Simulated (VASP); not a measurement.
# Pt (Fm-3m) in VASP: notebook

Pt is run at these levels: PBEsol; tasks: relaxation of cell and atoms, single point.

All numbers are computed with VASP 6.6.1; they aren't measurements. Logs are shortened: lines on timing, memory, paths and dates and some standing lists are left out, and cuts for length are marked.

### 1 The cell of the first run

It takes space group Fm-3m (No. 225, cubic). The conventional cell has a = 3.922 Å, b = 3.922 Å, c = 3.922 Å, α = 90.00°, β = 90.00°, γ = 90.00°. Within 3.7 Å of Pt (site symmetry m-3m) lie 12 Pt at 2.77 Å.

### 2 Relaxation of cell and atoms, PBEsol

The input, INCAR:

```
SYSTEM = Pt
PREC = Accurate
ENCUT = 500
EDIFF = 1E-7
ISMEAR = 0
SIGMA = 0.1
LREAL = .FALSE.
LASPH = .TRUE.
NELM = 120
ALGO = Normal
ISIF = 3
LWAVE = .FALSE.
LCHARG = .FALSE.
GGA = PS
IBRION = 2
NSW = 60
EDIFFG = -0.03
GGA_COMPAT = .FALSE.
NELMIN = 4
```

The input, KPOINTS:

```
regular mesh
0
G
  20 20 20
  0 0 0
```

The input, POSCAR:

```
Pt
1.0
    0.0000000000      1.9609000000      1.9609000000
    1.9609000000      0.0000000000      1.9609000000
    1.9609000000      1.9609000000      0.0000000000
Pt
1
Direct
    0.0000000000      0.0000000000      0.0000000000
```

Potentials or basis: VASP PAW PBE potentials, release 64 (Pt).

On the command line:

```console
$ cat potpaw_PBE.64/Pt/POTCAR > POTCAR
$ mpirun -np 1 vasp_std > vasp.out
```

OUTCAR:

```text
SYSTEM = Pt
   PREC = Accurate
   ENCUT = 500
   EDIFF = 1E-7
   ISMEAR = 0
   LREAL = .FALSE.
   LASPH = .TRUE.
   NELM = 120
   ISIF = 3
   GGA = PS
   IBRION = 2
   NSW = 60
   EDIFFG = -0.03
   NELMIN = 4

 ion  position               nearest neighbor table
   1  0.000  0.000  0.000-

  LATTYP: Found a face centered cubic cell.
 ALAT       =     3.9218000000

  Lattice vectors:

 A1 = (   0.0000000000,   1.9609000000,   1.9609000000)
 A2 = (   1.9609000000,   0.0000000000,   1.9609000000)
 A3 = (   1.9609000000,   1.9609000000,   0.0000000000)

Analysis of symmetry for initial positions (statically):
=====================================================================
 Subroutine PRICEL returns:
 Original cell was already a primitive cell.

 Routine SETGRP: Setting up the symmetry group for a
 face centered cubic supercell.

 Subroutine GETGRP returns: Found 48 space group operations
 (whereof 48 operations were pure point group operations)
 out of a pool of 48 trial point group operations.

The static configuration has the point symmetry O_h .

Analysis of symmetry for dynamics (positions and initial velocities):
=====================================================================
 Subroutine PRICEL returns:
 Original cell was already a primitive cell.

 Routine SETGRP: Setting up the symmetry group for a
 face centered cubic supercell.

 Subroutine GETGRP returns: Found 48 space group operations
 (whereof 48 operations were pure point group operations)
 out of a pool of 48 trial point group operations.

The dynamic configuration has the point symmetry O_h .

 Subroutine INISYM returns: Found 48 space group operations
 (whereof 48 operations are pure point group operations),
 and found     1 'primitive' translations

----------------------------------------------------------------------------------------

                                     Primitive cell

  volume of cell :      15.0798

  direct lattice vectors                    reciprocal lattice vectors
     0.000000000  1.960900000  1.960900000    -0.254984956  0.254984956  0.254984956
     1.960900000  0.000000000  1.960900000     0.254984956 -0.254984956  0.254984956
     1.960900000  1.960900000  0.000000000     0.254984956  0.254984956 -0.254984956

  length of vectors
     2.773131374  2.773131374  2.773131374     0.441646899  0.441646899  0.441646899

  position of ions in fractional coordinates (direct lattice)
     0.000000000  0.000000000  0.000000000

  ion indices of the primitive-cell ions
   primitive index   ion index
                 1           1

----------------------------------------------------------------------------------------

 KPOINTS: regular mesh

Automatic generation of k-mesh.
 Grid dimensions read from file:
 generate k-points for:   20   20   20

 Generating k-lattice:

  Cartesian coordinates                     Fractional coordinates (reciprocal lattice)
    -0.012749248  0.012749248  0.012749248     0.050000000  0.000000000  0.000000000
     0.012749248 -0.012749248  0.012749248     0.000000000  0.050000000  0.000000000
     0.012749248  0.012749248 -0.012749248     0.000000000  0.000000000  0.050000000

  Length of vectors
     0.022082345  0.022082345  0.022082345

  Shift w.r.t. Gamma in fractional coordinates (k-lattice)
     0.000000000  0.000000000  0.000000000

 Subroutine IBZKPT returns following result:
 ===========================================

 Found    256 irreducible k-points:

 Following reciprocal coordinates:
            Coordinates               Weight
  0.000000  0.000000  0.000000      1.000000
  0.050000  0.000000  0.000000      8.000000
  0.100000  0.000000  0.000000      8.000000
  0.150000  0.000000  0.000000      8.000000
  0.200000  0.000000  0.000000      8.000000
  0.250000  0.000000  0.000000      8.000000
[... 16 lines left out ...]
 -0.400000  0.050000  0.000000     24.000000
 -0.350000  0.050000  0.000000     24.000000
 [... further k-points ...]
   k-points           NKPTS =    256   k-points in BZ     NKDIM =    256   number of bands    NBANDS=      9
   number of dos      NEDOS =    301   number of ions     NIONS =      1
   total plane-waves  NPLWV =   8000
   dimension x,y,z NGX =    20 NGY =   20 NGZ =   20
   dimension x,y,z NGXF=    40 NGYF=   40 NGZF=   40
   ions per type =               1
   NGX,Y,Z   is equivalent  to a cutoff of  11.99, 11.99, 11.99 a.u.
   NGXF,Y,Z  is equivalent  to a cutoff of  23.98, 23.98, 23.98 a.u.
 SYSTEM =  Pt
   PREC   = accura    normal or accurate (medium, high low for compatibility)
   ISTART =      0    job   : 0-new  1-cont  2-samecut
   ICHARG =      2    charge: 1-file 2-atom 10-const
   ISPIN  =      1    spin polarized calculation?
   LNONCOLLINEAR =      F non collinear calculations
   LSORBIT =      F    spin-orbit coupling
   LASPH  =      T    aspherical Exc in radial PAW
   ENCUT  =  500.0 eV  36.75 Ry    6.06 a.u.   5.06  5.06  5.06*2*pi/ulx,y,z
   NELM   =    120;   NELMIN=  4; NELMDL= -5     # of ELM steps
   EDIFF  = 0.1E-06   stopping-criterion for ELM
   LREAL  =      F    real-space projection
   EDIFFG = -.3E-01   stopping-criterion for IOM
   NSW    =     60    number of steps for IOM
   IBRION =      2    ionic relax: 0-MD 1-quasi-New 2-CG
   NFREE  =      1    steps in history (QN), initial steepest desc. (CG)
   ISIF   =      3    stress and relaxation
   ISYM   =      2    0-nonsym 1-usesym 2-fastsym
   POTIM  = 0.5000    time-step for ionic-motion
   TEBEG  =    0.0;   TEEND  =   0.0 temperature during run
   PSTRESS=    0.0 pullay stress
   NELECT =      10.0000    total number of electrons
   NUPDOWN=      -1.0000    fix difference up-down
   EMIN   =  10.00;   EMAX   =-10.00  energy-range for DOS
   EFERMI =   0.00;   METHOD = LEGACY
   ISMEAR =     0;   SIGMA  =   0.10  broadening in eV -4-tet -1-fermi 0-gaus
   EFERMI_NEDOS =   21; number of points for ismear=-14 and -15
   IALGO  =     38    algorithm
   IMIX   =      4    mixing-type and parameters
     AMIX     =   0.40;   BMIX     =  1.00
     AMIX_MAG =   1.60;   BMIX_MAG =  1.00
  volume/ion in A,a.u.               =      15.08       101.76
  Fermi-wavevector in a.u.,A,eV,Ry     =   1.427609  2.697791 27.729605  2.038068
  Thomas-Fermi vector in A             =   2.547760
   LORBIT       =      0    0 simple, 1 ext, 2 COOP (PROOUT), +10 PAW based schemes
   GGA     = PS    functional components
   LHFCALC =     F    Hartree Fock is set to
   AEXX    =    0.0000 exact exchange contribution
   IVDW    =     0    specifies the selected vdW correction
   LEPSILON=     F    determine dielectric tensor
   LRPA    =     F    only Hartree local field effects (RPA)
 conjugate gradient relaxation of ions
 non-spin polarized calculation
 Gauss-broadening in eV      SIGMA  =   0.10
  energy-cutoff  :      500.00
  volume of cell :       15.08
 maximum number of plane-waves:       392
   NGX = 11   NGY = 11   NGZ = 11

--------------------------------------- Ionic step        1  -------------------------------------------

 number of electron      10.0000001 magnetization

 Free energy of the ion-electron system (eV)
  ---------------------------------------------------
  ext. energy  EPLUGINS =         0.00000000
  ---------------------------------------------------
  free energy    TOTEN  =        -6.96880359 eV

  energy without entropy =       -6.96023024  energy(sigma->0) =       -6.96451691

------------------------ aborting loop because EDIFF is reached ----------------------------------------

  FORCE on cell =-STRESS in cart. coord.  units (eV):
  Direction    XX          YY          ZZ          XY          YZ          ZX
  --------------------------------------------------------------------------------------
  -------------------------------------------------------------------------------------
  Total       -0.1160503     -0.1160503     -0.1160503      0.0000000      0.0000000      0.0000000
  in kB      -12.3299296    -12.3299296    -12.3299296      0.0000000      0.0000000      0.0000000
  external PRESSURE =     -12.3299296 kB  Pullay stress =       0.0000000 kB
[... 55 lines left out ...]
  energy  without entropy=       -6.9586046661  energy(sigma->0) =       -6.96275760

--------------------------------------- Ionic step        3  -------------------------------------------

 number of electron      10.0000001 magnetization

 Free energy of the ion-electron system (eV)
  ---------------------------------------------------
  ext. energy  EPLUGINS =         0.00000000
  ---------------------------------------------------
  free energy    TOTEN  =        -6.96905804 eV

  energy without entropy =       -6.96055444  energy(sigma->0) =       -6.96480624

 E-fermi :  11.1884     XC(G=0): -13.6539

 val. band max:       11.1825556333   @ k =  -0.4500   0.1000   0.0500
 cond. band min:      11.1937627841   @ k =  -0.4000   0.3500   0.1000
 fundamental gap:      0.0112071508
 Fermi energy:        11.1883528231

 k-point     1 :       0.0000    0.0000    0.0000
  band No.  band energies     occupation
      1       0.8353      2.00000
      2       7.3503      2.00000
      3       7.3503      2.00000
      4       7.3503      2.00000
      5       9.5456      2.00000
      6       9.5456      2.00000
      7      25.7925      0.00000
      8      30.7756      0.00000
      9      30.7756      0.00000
[... 265 lines left out ...]
 k-point    24 :      -0.3500    0.0500    0.0000
  band No.  band energies     occupation
      1       3.7821      2.00000
      2       7.4286      2.00000
      3       7.5181      2.00000
      4       8.2512      2.00000
      5      10.3956      2.00000
      6      11.0532      1.94407
      7      20.2846      0.00000
      8      26.2700      0.00000
      9      30.7370      0.00000

 [... further k-points ...]

------------------------ aborting loop because EDIFF is reached ----------------------------------------

  FORCE on cell =-STRESS in cart. coord.  units (eV):
  Direction    XX          YY          ZZ          XY          YZ          ZX
  --------------------------------------------------------------------------------------
  -------------------------------------------------------------------------------------
  Total        0.0002500      0.0002500      0.0002500      0.0000000      0.0000000      0.0000000
  in kB        0.0266770      0.0266770      0.0266770      0.0000000      0.0000000      0.0000000
  external PRESSURE =       0.0266770 kB  Pullay stress =       0.0000000 kB
[... 16 lines left out ...]
  FREE ENERGIE OF THE ION-ELECTRON SYSTEM (eV)
  ---------------------------------------------------
  free  energy   TOTEN  =        -6.9690580379 eV

  energy  without entropy=       -6.9605544363  energy(sigma->0) =       -6.96480624

 reached required accuracy - stopping structural energy minimisation
```

Run time: 79 s. Hardware: 1 thread of AMD EPYC (Zen 3), shared host; peak memory 0.13 GiB.

Results:

```
Free energy                           : -6.9691 eV
Relaxed volume                        : 15.01 Å³/atom
Relaxed cell                          : a = 2.769 Å, b = 2.769 Å, c = 2.769 Å, α = 60.00°, β = 60.00°, γ = 60.00°
Space group after relaxing (to 0.1 Å) : Fm-3m (No. 225)
Energy gained by relaxing             : 0.3 meV/atom
Ionic steps                           : 3
Pressure after relaxing               : 0.0 GPa
Band gap on the k mesh                : zero (bands 5 and 6 overlap by 2.25 eV)
```

The path:
| step | energy change (eV) | largest force (eV/Å) | pressure (GPa) | volume (Å³) |
| --- | --- | --- | --- | --- |
| 1 | 0.0000 | 0.0000 | -1.23 | 15.08 |
| 2 | 0.0019 | 0.0000 | 3.75 | 14.83 |
| 3 | -0.0003 | 0.0000 | 0.00 | 15.01 |

Final structure:
```
Pt
1.0
     0.00000    1.95807    1.95807
     1.95807    0.00000    1.95807
     1.95807    1.95807    0.00000
Pt
1
Direct
  0.00000 0.00000 0.00000
```

Caveat: the PAW data sets were made with another functional, which shifts forces and pressure a little; spin-orbit coupling is left out, which moves the levels of the heavy elements.

### 3 Single point, PBEsol

This run uses another cell than the first one, of 15.04 Å³/atom.

The input, INCAR:

```
PREC = Accurate ; ENCUT = 500
EDIFF = 1E-6 ; ISMEAR = 0
SIGMA = 0.1 ; LREAL = F
LASPH = T ; NELM = 120
ALGO = Normal ; ISIF = 2
LWAVE = F ; LCHARG = F
GGA = PS ; NBANDS = 11
GGA_COMPAT = F
```

The input, KPOINTS:

```
Automatic mesh
0
Gamma
  20 20 20
```

The input, POSCAR:

```
Pt
1.0
    0.0000000000      1.9590289795      1.9590289795
    1.9590289795      0.0000000000      1.9590289795
    1.9590289795      1.9590289795      0.0000000000
Pt
1
Direct
    0.0000000000      0.0000000000      0.0000000000
```

Potentials or basis: VASP PAW PBE potentials, release 64 (Pt).

On the command line:

```console
$ cat potpaw_PBE.64/Pt/POTCAR > POTCAR
$ mpirun -np 1 vasp_std > vasp.out
```

Wall time 28 s (1 thread of Intel Xeon 8481C, shared host); peak memory 0.16 GiB.

Results (log left out):

* Free energy: -6.9690 eV
* Pressure: -0.4 GPa
* Band gap on the k mesh: zero (bands 5 and 6 overlap by 2.25 eV)

Levels at points of the mesh, in eV from the Fermi level:
| k point | band 3 | band 4 | band 5 | band 6 | band 7 | band 8 |
| --- | --- | --- | --- | --- | --- | --- |
| (0.00, 0.00, 0.00) | -3.83 | -3.83 | -1.64 | -1.64 | 14.61 | 19.58 |
| (0.50, 0.00, 0.00) | -3.89 | -0.57 | 0.04 | 0.04 | 5.82 | 14.16 |
| (0.50, 0.50, 0.00) | 0.02 | 0.49 | 0.49 | 1.70 | 8.86 | 11.34 |

Caveat: the PAW data sets were made with another functional, which shifts forces and pressure a little; spin-orbit coupling is left out, which moves the levels of the heavy elements.
